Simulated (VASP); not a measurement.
AsAu (zincblende type), 2 atoms in the cell. The structure is cubic, space group F-43m (No. 216). The conventional cell has a = 5.722 Å, b = 5.722 Å, c = 5.722 Å, α = 90.00°, β = 90.00°, γ = 90.00°. Au (site symmetry -43m) has 4 As at 2.48 Å within 3.3 Å. Within 3.3 Å of As (site symmetry -43m) lie 4 Au at 2.48 Å. 

```yaml
Program: VASP 6.6.1
Task: electric field gradients
Functional: PBE
Potentials_or_basis: VASP PAW PBE potentials, release 64 (Au, As)
Cutoff: 400 eV
k_mesh: 11 × 11 × 11
Occupations: fermi-dirac, width 0.08 eV
Spin: no spin polarisation
Dipole_correction: no
Further_INCAR_settings: ALGO = Normal; EDIFF = 1e-08; NBANDS = 15
```

Potentials or basis: VASP PAW PBE potentials, release 64 (Au, As).

Command:

```console
$ cat potpaw_PBE.64/Au/POTCAR potpaw_PBE.64/As/POTCAR > POTCAR
$ mpirun -np 1 vasp_std > vasp.out
```

Hardware: 1 thread of Intel(R) Xeon(R) Processor (Emerald Rapids), with other jobs on the host.

**Question.** Estimate the wall time of this run.

**Answer.** It took 29 s on 1 thread of Intel(R) Xeon(R) Processor (Emerald Rapids) (shared host), peak memory 0.17 GiB. Counts: scf iterations 16, k points 56.
